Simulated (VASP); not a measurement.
# BaZrO3 (Pm-3m) in VASP: notebook

The runs below take BaZrO3 through single point, with PBEsol.

Program: VASP 6.6.1. These are calculated values, not measurements. Logs are shortened: lines on timing, memory, paths and dates and some standing lists are left out, and cuts for length are marked.

### 1 The cell of the first run

The structure is cubic, space group Pm-3m (No. 221). The conventional cell has a = 4.156 Å, b = 4.156 Å, c = 4.156 Å, α = 90.00°, β = 90.00°, γ = 90.00°. Ba (site symmetry m-3m) has 12 O at 2.94 Å and 8 Zr at 3.60 Å within 3.9 Å. Within 2.8 Å of Zr (site symmetry m-3m) lie 6 O at 2.08 Å. Within 2.8 Å of O (site symmetry 4/mmm) lie 2 Zr at 2.08 Å.

### 2 Single point, PBEsol

INCAR reads:

```
SYSTEM = BaZrO3
ALGO     = Normal         ! electronic algorithm
EDIFF    = 1E-6           ! SCF threshold, eV
ENCUT    = 1340           ! plane-wave cutoff, eV
GGA      = PS             ! functional
GGA_COMPAT= .False.      
ISIF     = 2              ! what is computed and relaxed
ISMEAR   = 0              ! smearing method
LASPH    = .True.         ! aspherical terms in the spheres
LCHARG   = .False.        ! write CHGCAR
LREAL    = .False.        ! projectors in reciprocal space
LWAVE    = .False.        ! write WAVECAR
NBANDS   = 28             ! bands
NELM     = 120            ! most SCF steps
PREC     = Accurate       ! precision mode
SIGMA    = 0.01           ! smearing width, eV
```

KPOINTS reads:

```
k-points
0
Gamma
  4 4 4
  0 0 0
```

POSCAR reads:

```
BaZrO3
1.0
    4.1561169902      0.0000000000      0.0000000000
    0.0000000000      4.1561169902      0.0000000000
    0.0000000000      0.0000000000      4.1561169902
Ba Zr O
1 1 3
Direct
    0.0000000000      0.0000000000      0.0000000000
    0.5000000000      0.5000000000      0.5000000000
    0.0000000000      0.5000000000      0.5000000000
    0.5000000000      0.0000000000      0.5000000000
    0.5000000000      0.5000000000      0.0000000000
```

Potentials or basis: VASP PAW PBE potentials, release 64 (Ba_sv, Zr_sv, O_h).

Command:

```console
cat potpaw_PBE.64/Ba_sv/POTCAR potpaw_PBE.64/Zr_sv/POTCAR potpaw_PBE.64/O_h/POTCAR > POTCAR
mpirun -np 1 vasp_std > vasp.out
```

OUTCAR:

```text
SYSTEM = BaZrO3
   EDIFF = 1E-6
   ENCUT = 1340
   GGA = PS
   ISIF = 2
   ISMEAR = 0
   LASPH = .True.
   LREAL = .False.
   NELM = 120
   PREC = Accurate

 ion  position               nearest neighbor table
   1  0.000  0.000  0.000-   3 2.94   4 2.94   5 2.94   3 2.94   4 2.94   3 2.94   5 2.94   3 2.94
                             4 2.94   5 2.94   4 2.94   5 2.94   2 3.60   2 3.60   2 3.60   2 3.60
   2  0.500  0.500  0.500-   3 2.08   4 2.08   5 2.08   5 2.08   4 2.08   3 2.08   1 3.60   1 3.60
                             1 3.60   1 3.60   1 3.60   1 3.60   1 3.60   1 3.60
   3  0.000  0.500  0.500-   2 2.08   2 2.08   1 2.94   1 2.94   1 2.94   1 2.94
   4  0.500  0.000  0.500-   2 2.08   2 2.08   1 2.94   1 2.94   1 2.94   1 2.94
   5  0.500  0.500  0.000-   2 2.08   2 2.08   1 2.94   1 2.94   1 2.94   1 2.94

  LATTYP: Found a simple cubic cell.
 ALAT       =     4.1561169902

  Lattice vectors:

 A1 = (   4.1561169902,   0.0000000000,   0.0000000000)
 A2 = (   0.0000000000,   4.1561169902,   0.0000000000)
 A3 = (   0.0000000000,   0.0000000000,   4.1561169902)

Analysis of symmetry for initial positions (statically):
=====================================================================
 Subroutine PRICEL returns:
 Original cell was already a primitive cell.

 Routine SETGRP: Setting up the symmetry group for a
 simple cubic supercell.

 Subroutine GETGRP returns: Found 48 space group operations
 (whereof 48 operations were pure point group operations)
 out of a pool of 48 trial point group operations.

The static configuration has the point symmetry O_h .

Analysis of symmetry for dynamics (positions and initial velocities):
=====================================================================
 Subroutine PRICEL returns:
 Original cell was already a primitive cell.

 Routine SETGRP: Setting up the symmetry group for a
 simple cubic supercell.

 Subroutine GETGRP returns: Found 48 space group operations
 (whereof 48 operations were pure point group operations)
 out of a pool of 48 trial point group operations.

The dynamic configuration has the point symmetry O_h .

 Subroutine INISYM returns: Found 48 space group operations
 (whereof 48 operations are pure point group operations),
 and found     1 'primitive' translations

----------------------------------------------------------------------------------------

                                     Primitive cell

  volume of cell :      71.7899

  direct lattice vectors                    reciprocal lattice vectors
     4.156116990  0.000000000  0.000000000     0.240609204  0.000000000  0.000000000
     0.000000000  4.156116990  0.000000000     0.000000000  0.240609204  0.000000000
     0.000000000  0.000000000  4.156116990     0.000000000  0.000000000  0.240609204

  length of vectors
     4.156116990  4.156116990  4.156116990     0.240609204  0.240609204  0.240609204

  position of ions in fractional coordinates (direct lattice)
     0.000000000  0.000000000  0.000000000
     0.500000000  0.500000000  0.500000000
     0.000000000  0.500000000  0.500000000
     0.500000000  0.000000000  0.500000000
     0.500000000  0.500000000  0.000000000

  ion indices of the primitive-cell ions
   primitive index   ion index
                 1           1
                 2           2
                 3           3
                 4           4
                 5           5

----------------------------------------------------------------------------------------

 KPOINTS: k-points

Automatic generation of k-mesh.
 Grid dimensions read from file:
 generate k-points for:    4    4    4

 Generating k-lattice:

  Cartesian coordinates                     Fractional coordinates (reciprocal lattice)
     0.060152301  0.000000000  0.000000000     0.250000000  0.000000000  0.000000000
     0.000000000  0.060152301  0.000000000     0.000000000  0.250000000  0.000000000
     0.000000000  0.000000000  0.060152301     0.000000000  0.000000000  0.250000000

  Length of vectors
     0.060152301  0.060152301  0.060152301

  Shift w.r.t. Gamma in fractional coordinates (k-lattice)
     0.000000000  0.000000000  0.000000000

 Subroutine IBZKPT returns following result:
 ===========================================

 Found     10 irreducible k-points:

 Following reciprocal coordinates:
            Coordinates               Weight
  0.000000  0.000000  0.000000      1.000000
  0.250000  0.000000  0.000000      6.000000
  0.500000  0.000000  0.000000      3.000000
  0.250000  0.250000  0.000000     12.000000
  0.500000  0.250000  0.000000     12.000000
  0.500000  0.500000  0.000000      3.000000
  0.250000  0.250000  0.250000      8.000000
  0.500000  0.250000  0.250000     12.000000
  0.500000  0.500000  0.250000      6.000000
  0.500000  0.500000  0.500000      1.000000
   k-points           NKPTS =     10   k-points in BZ     NKDIM =     10   number of bands    NBANDS=     28
   number of dos      NEDOS =    301   number of ions     NIONS =      5
   total plane-waves  NPLWV = 125000
   dimension x,y,z NGX =    50 NGY =   50 NGZ =   50
   dimension x,y,z NGXF=   100 NGYF=  100 NGZF=  100
   ions per type =               1   1   3
   NGX,Y,Z   is equivalent  to a cutoff of  20.00, 20.00, 20.00 a.u.
   NGXF,Y,Z  is equivalent  to a cutoff of  40.00, 40.00, 40.00 a.u.
 SYSTEM =  BaZrO3
   PREC   = accura    normal or accurate (medium, high low for compatibility)
   ISTART =      0    job   : 0-new  1-cont  2-samecut
   ICHARG =      2    charge: 1-file 2-atom 10-const
   ISPIN  =      1    spin polarized calculation?
   LNONCOLLINEAR =      F non collinear calculations
   LSORBIT =      F    spin-orbit coupling
   LASPH  =      T    aspherical Exc in radial PAW
   ENCUT  = 1340.0 eV  98.49 Ry    9.92 a.u.  12.40 12.40 12.40*2*pi/ulx,y,z
   NELM   =    120;   NELMIN=  2; NELMDL= -5     # of ELM steps
   EDIFF  = 0.1E-05   stopping-criterion for ELM
   LREAL  =      F    real-space projection
[... 7 lines left out ...]
   TEBEG  =    0.0;   TEEND  =   0.0 temperature during run
   PSTRESS=    0.0 pullay stress
   NELECT =      40.0000    total number of electrons
   NUPDOWN=      -1.0000    fix difference up-down
   EMIN   =  10.00;   EMAX   =-10.00  energy-range for DOS
   EFERMI =   0.00;   METHOD = LEGACY
   ISMEAR =     0;   SIGMA  =   0.01  broadening in eV -4-tet -1-fermi 0-gaus
   EFERMI_NEDOS =   21; number of points for ismear=-14 and -15
   IALGO  =     38    algorithm
   IMIX   =      4    mixing-type and parameters
     AMIX     =   0.40;   BMIX     =  1.00
     AMIX_MAG =   1.60;   BMIX_MAG =  1.00
  volume/ion in A,a.u.               =      14.36        96.89
  Fermi-wavevector in a.u.,A,eV,Ry     =   1.347122  2.545692 24.691021  1.814739
  Thomas-Fermi vector in A             =   2.474899
   LORBIT       =      0    0 simple, 1 ext, 2 COOP (PROOUT), +10 PAW based schemes
   GGA     = PS    functional components
   LHFCALC =     F    Hartree Fock is set to
   AEXX    =    0.0000 exact exchange contribution
   IVDW    =     0    specifies the selected vdW correction
   LEPSILON=     F    determine dielectric tensor
   LRPA    =     F    only Hartree local field effects (RPA)
 non-spin polarized calculation
 Gauss-broadening in eV      SIGMA  =   0.01
  energy-cutoff  :     1340.00
  volume of cell :       71.79
 maximum number of plane-waves:      8025
 NGX is ok and might be reduce to    50
   NGX = 25   NGY = 25   NGZ = 25

 number of electron      40.0000001 magnetization

 Free energy of the ion-electron system (eV)
  ---------------------------------------------------
  ext. energy  EPLUGINS =         0.00000000
  ---------------------------------------------------
  free energy    TOTEN  =       -43.60886995 eV

  energy without entropy =      -43.60886995  energy(sigma->0) =      -43.60886995

 E-fermi :   4.2131     XC(G=0): -11.1543

 val. band max:        4.1381070126   @ k =   0.5000   0.5000   0.5000
 cond. band min:       7.2941393087   @ k =   0.0000   0.0000   0.0000
 fundamental gap:      3.1560322961
 Fermi energy:         4.2131285755

 k-point     1 :       0.0000    0.0000    0.0000
  band No.  band energies     occupation
      1     -42.5875      2.00000
      2     -21.0274      2.00000
      3     -20.8341      2.00000
      4     -20.8341      2.00000
      5     -20.8341      2.00000
      6     -12.1893      2.00000
[... 20 lines left out ...]
     27      11.8725      0.00000
     28      11.8725      0.00000

 k-point     2 :       0.2500    0.0000    0.0000
  band No.  band energies     occupation
      1     -42.5856      2.00000
      2     -21.1735      2.00000
      3     -20.8299      2.00000
      4     -20.8299      2.00000
      5     -20.7960      2.00000
      6     -12.2651      2.00000
[... 20 lines left out ...]
     27      11.8746      0.00000
     28      12.1356      0.00000

 k-point     3 :       0.5000    0.0000    0.0000
  band No.  band energies     occupation
      1     -42.5836      2.00000
      2     -21.3070      2.00000
      3     -20.8258      2.00000
      4     -20.8258      2.00000
      5     -20.7619      2.00000
      6     -12.4015      2.00000
[... 20 lines left out ...]
     27      11.8617      0.00000
     28      12.7961      0.00000

 k-point     4 :       0.2500    0.2500    0.0000
  band No.  band energies     occupation
      1     -42.5836      2.00000
      2     -21.1592      2.00000
      3     -20.9772      2.00000
      4     -20.8260      2.00000
      5     -20.7796      2.00000
      6     -12.1473      2.00000
[... 144 lines left out ...]
     27      11.8722      0.00000
     28      13.0659      0.00000

 k-point     9 :       0.5000    0.5000    0.2500
  band No.  band energies     occupation
      1     -42.5778      2.00000
      2     -21.1066      2.00000
      3     -21.1066      2.00000
      4     -20.9640      2.00000
      5     -20.8971      2.00000
      6     -11.4845      2.00000
[... 20 lines left out ...]
     27      12.3928      0.00000
     28      13.7366      0.00000

 k-point    10 :       0.5000    0.5000    0.5000
  band No.  band energies     occupation
      1     -42.5759      2.00000
      2     -21.1007      2.00000
      3     -21.1007      2.00000
      4     -21.1007      2.00000
      5     -20.8760      2.00000
      6     -10.8676      2.00000
[... 20 lines left out ...]
     27      13.4713      0.00000
     28      13.4713      0.00000

------------------------ aborting loop because EDIFF is reached ----------------------------------------

  FORCE on cell =-STRESS in cart. coord.  units (eV):
  Direction    XX          YY          ZZ          XY          YZ          ZX
  --------------------------------------------------------------------------------------
  -------------------------------------------------------------------------------------
  Total        1.8596786      1.8596786      1.8596786     -0.0000000     -0.0000000      0.0000000
  in kB       41.5035452     41.5035452     41.5035452     -0.0000000     -0.0000000      0.0000000
  external PRESSURE =      41.5035452 kB  Pullay stress =       0.0000000 kB

 VOLUME and BASIS-vectors are now :
 -----------------------------------------------------------------------------
  energy-cutoff  :     1340.00
  volume of cell :       71.79
      direct lattice vectors                 reciprocal lattice vectors
     4.156116990  0.000000000  0.000000000     0.240609204  0.000000000  0.000000000
     0.000000000  4.156116990  0.000000000     0.000000000  0.240609204  0.000000000
     0.000000000  0.000000000  4.156116990     0.000000000  0.000000000  0.240609204

 POSITION                                       TOTAL-FORCE (eV/Angst)
 -----------------------------------------------------------------------------------
      0.00000      0.00000      0.00000         0.000000      0.000000      0.000000
      2.07806      2.07806      2.07806         0.000000      0.000000      0.000000
      0.00000      2.07806      2.07806         0.000000      0.000000      0.000000
      2.07806      0.00000      2.07806         0.000000      0.000000      0.000000
      2.07806      2.07806      0.00000         0.000000      0.000000      0.000000
 -----------------------------------------------------------------------------------
    total drift:                                0.000000     -0.000000      0.000000

  FREE ENERGIE OF THE ION-ELECTRON SYSTEM (eV)
  ---------------------------------------------------
  free  energy   TOTEN  =       -43.6088699537 eV

  energy  without entropy=      -43.6088699537  energy(sigma->0) =      -43.60886995
```

Run time: 45 s. Hardware: 1 thread of Intel Xeon 6975P-C (Granite Rapids), shared host; peak memory 0.39 GiB.

Results:

```
Free energy            : -43.6089 eV
Pressure               : 4.2 GPa
Band gap on the k mesh : 3.16 eV (least direct gap 3.34 eV)
```

Levels at points of the mesh, in eV from the valence-band top:
```
           k point  band 16  band 17  band 18  band 19  band 20  band 21  band 22  band 23  band 24  band 25
(0.00, 0.00, 0.00)    -1.04    -1.04    -0.19    -0.19    -0.19     3.16     3.16     3.16     4.57     4.57
(0.50, 0.00, 0.00)    -1.80    -1.80    -1.79    -0.41    -0.41     3.64     5.85     5.85     6.46     6.73
(0.50, 0.50, 0.00)    -2.53    -0.94    -0.94    -0.72    -0.08     5.81     5.81     6.56     6.60     7.85
(0.50, 0.50, 0.50)    -2.57    -2.57     0.00     0.00     0.00     6.00     6.00     6.00     7.21     7.21
```

Caveat: the cell stands under pressure; the PAW data sets were made with another functional, which shifts forces and pressure a little; spin-orbit coupling is left out, which moves the levels of the heavy elements. A k mesh can miss the band edges.

### 3 Single point, PBEsol

This run uses another cell than the first one, of 14.73 Å³/atom.

INCAR reads:

```
SYSTEM = BaZrO3
  ALGO = Normal
  EDIFF = 1E-6
  ENCUT = 1340
  GGA = PS
  GGA_COMPAT = .False.
  ISIF = 2
  ISMEAR = 0
  LASPH = .True.
  LCHARG = .False.
  LREAL = .False.
  LWAVE = .False.
  NBANDS = 28
  NELM = 120
  PREC = Accurate
  SIGMA = 0.01
```

KPOINTS is that of step 2.

Changes to POSCAR since step 2:

```diff
@@ -2,5 +2,5 @@
 1.0
-    4.1561169902      0.0000000000      0.0000000000
-    0.0000000000      4.1561169902      0.0000000000
-    0.0000000000      0.0000000000      4.1561169902
+    4.1913400000      0.0000000000      0.0000000000
+    0.0000000000      4.1913400000      0.0000000000
+    0.0000000000      0.0000000000      4.1913400000
 Ba Zr O
```

Potentials or basis: VASP PAW PBE potentials, release 64 (Ba_sv, Zr_sv, O_h).

Command:

```console
cat potpaw_PBE.64/Ba_sv/POTCAR potpaw_PBE.64/Zr_sv/POTCAR potpaw_PBE.64/O_h/POTCAR > POTCAR
mpirun -np 1 vasp_std > vasp.out
```

Run time: 49 s. Hardware: 1 thread of AMD EPYC 9R45 (Zen 5), shared host; peak memory 0.37 GiB.

The run converged. Its results:

```yaml
Free_energy: -43.6335 eV
Pressure: -0.2 GPa
Band_gap_on_the_k_mesh: 3.11 eV (least direct gap 3.32 eV)
```

Levels at points of the mesh, in eV from the valence-band top:
```csv
k point,band 16,band 17,band 18,band 19,band 20,band 21,band 22,band 23,band 24,band 25
"(0.00, 0.00, 0.00)",-1.00,-1.00,-0.22,-0.22,-0.22,3.11,3.11,3.11,4.54,4.54
"(0.50, 0.00, 0.00)",-1.76,-1.76,-1.72,-0.45,-0.45,3.56,5.68,5.68,6.36,6.60
"(0.50, 0.50, 0.00)",-2.45,-0.94,-0.94,-0.79,-0.08,5.65,5.65,6.42,6.45,7.66
"(0.50, 0.50, 0.50)",-2.56,-2.56,0.00,0.00,0.00,5.90,5.90,5.90,6.99,6.99
```

Caveat: the PAW data sets were made with another functional, which shifts forces and pressure a little; spin-orbit coupling is left out, which moves the levels of the heavy elements. A k mesh can miss the band edges.

(Part 1 of 2 ends here.)
